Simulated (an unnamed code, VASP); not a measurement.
**ZnSe: VASP beside the unnamed code**

```
Zn Se
1.0
     3.92270    0.00000    0.00000
     0.00000    3.92270    0.00000
     0.00000    0.00000    5.25614
Zn Se
2 2
Direct
  0.00000 0.00000 0.00000
  0.50000 0.50000 0.00000
  0.00000 0.50000 0.27970
  0.50000 0.00000 0.72030
```

Alike in both runs: task single point; functional LDA; k mesh 8 × 8 × 6; occupations gaussian, width 0.05 eV; no spin polarisation.

|  | VASP | unnamed code |
| --- | --- | --- |
| version | VASP 6.6.1 | unnamed code |
| potentials or method | VASP PAW LDA potentials, release 64 (Zn, Se), cutoff 520 eV | scalar-relativistic, plane waves, PAW |
| valence electrons in the cell | 36 | 56 |

VASP gave:

```
gap on the k mesh at the Fermi level (eV)                     : 1.64
least direct gap on the mesh (eV)                             : 1.64
pressure (GPa)                                                : 2.9
traceless stress, the component that is largest in VASP (GPa) : -0.49
rms of the force components (eV/Å)                            : 0.142
```

Q: Which values does the unnamed code return?

A: gap on the k mesh at the Fermi level (eV): 1.61; least direct gap on the mesh (eV): 1.61; pressure (GPa): 2.4; traceless stress, the component that is largest in VASP (GPa): -0.47; rms of the force components (eV/Å): 0.112.

LDA's correlation is that of Perdew and Zunger in VASP and of Perdew and Wang (1992) in the unnamed code. Atom by atom the forces differ by 0.030 eV/Å (rms over components). VASP's potentials hold 36 valence electrons a cell and the unnamed code's 56, so a difference there can come from the potentials and not from the codes.

Cost of the runs:

- unnamed code: 30 s of wall time on 1 thread of an Arm Neoverse N1, started by `dft run input.yaml --threads 1 --pin off --max-ram 2048MiB --backend cpu --events-out ev --progress --plain --runs-dir out`.

Each run was timed once on a host shared with other jobs, which can slow it. A time includes anything else that the run computed. The unnamed code was a development build. These times show the scale of the cost.
